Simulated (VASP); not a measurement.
Wanted: the native input for a VASP 6.6.1 run.

| Quantity | Value |
| --- | --- |
| Task | single point |
| Functional | PBE |
| Potentials or basis | VASP PAW PBE potentials, release 64 (Na_pv, Cu, H) |
| Cutoff | 600 eV |
| k mesh | 10 × 10 × 10 |
| Occupations | gaussian, width 0.1 eV |
| Spin | no spin polarisation |
| Dipole correction | no |
| Further INCAR settings | ALGO = Normal; EDIFF = 1e-06; NBANDS = 18 |

The structure of NaCuH3 lies in POSCAR:

```
NaCuH3
1.0
    3.5725490113      0.0000000000      0.0000000000
    0.0000000000      3.5725490113      0.0000000000
    0.0000000000      0.0000000000      3.5725490113
Na Cu H
1 1 3
Direct
    0.0000000000      0.0000000000      0.0000000000
    0.5000000000      0.5000000000      0.5000000000
    0.0000000000      0.5000000000      0.5000000000
    0.5000000000      0.0000000000      0.5000000000
    0.5000000000      0.5000000000      0.0000000000
```

One way to write it, as run:

INCAR

```
SYSTEM = NaCuH3
PREC = Accurate
ENCUT = 600
EDIFF = 1E-6
ISMEAR = 0
SIGMA = 0.1
LREAL = .False.
LASPH = .True.
NELM = 120
ALGO = Normal
ISIF = 2
LWAVE = .False.
LCHARG = .False.
GGA = PE
NBANDS = 18
GGA_COMPAT = .False.
```

KPOINTS

```
regular mesh
0
Gamma
  10 10 10
  0 0 0
```

Potentials or basis: VASP PAW PBE potentials, release 64 (Na_pv, Cu, H).

Launch:

```sh
$ cat potpaw_PBE.64/Na_pv/POTCAR potpaw_PBE.64/Cu/POTCAR potpaw_PBE.64/H/POTCAR > POTCAR
$ mpirun -np 1 vasp_std > vasp.out
```

Results of the run:

| Quantity | Value |
| --- | --- |
| Pressure | -3.4 GPa |
| Band gap on the k mesh | zero (an odd number of electrons rules out a gap without spin polarisation) |

Caveat: the cell stands under tension; an odd number of electrons without spin polarisation forces a metal; a magnetic or distorted state may lie lower.

It took 33 s on 1 thread of Intel(R) Xeon(R) Processor (Emerald Rapids), with other jobs on the host, peak memory 0.21 GiB.
